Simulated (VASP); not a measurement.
Set up this calculation in VASP 6.6.1, as the native input.

```yaml
Task: single point
Functional: PBEsol
Potentials_or_basis: VASP PAW PBE potentials, release 64 (Se)
Cutoff: 520 eV
k_mesh: 12 × 12 × 12
Occupations: gaussian, width 0.1 eV
Spin: no spin polarisation
Dipole_correction: no
Further_INCAR_settings: ALGO = Normal; EDIFF = 1e-07; NBANDS = 13
```

The structure of Se lies in POSCAR:

```
Se
1.0
    0.0000000000      3.2272867167      5.1219615071
    2.2637941295      0.0000000000      5.1219615071
    2.2637941295      3.2272867167      0.0000000000
Se
2
Direct
    0.0871000000      0.0871000000      0.9129000000
    0.9129000000      0.9129000000      0.0871000000
```

This cell differs from its parent crystal: O replaced by Se, lengths x 1.491, strained.

One way to write it, as run:

INCAR

```
ALGO = Normal ; EDIFF = 1E-7
ENCUT = 520 ; GGA = PS
ISIF = 2 ; ISMEAR = 0
LASPH = True ; LCHARG = True
LELF = True ; LREAL = False
LVHAR = True ; LWAVE = False
NBANDS = 13 ; NELM = 100
PREC = Accurate ; SIGMA = 0.1
```

KPOINTS

```
k-points
0
Gamma
  12 12 12
```

Potentials or basis: VASP PAW PBE potentials, release 64 (Se).

Command:

```console
$ cat potpaw_PBE.64/Se/POTCAR > POTCAR
$ mpirun -np 1 vasp_std > vasp.out
```

It gave:

The pressure is 24.1 GPa. The largest force is 21.651 eV/Å and the band gap on the k mesh is zero (bands 6 and 7 overlap by 1.51 eV).

Caveat: the cell differs from its parent crystal (O replaced by Se, lengths x 1.491, strained); the stress differs along the axes, from -6 to 82 GPa; this functional lacks dispersion, which holds the molecules together, so the pressure and a relaxed volume are unreliable; the PAW data sets were made with another functional, which shifts forces and pressure a little; this functional lacks dispersion, which binds layers or chains, so the pressure and a relaxed spacing across them are unreliable.

It took 3.3 min on 1 thread of AMD EPYC 9R45 96-Core Processor (Zen 5), with other jobs on the host, peak memory 0.36 GiB.
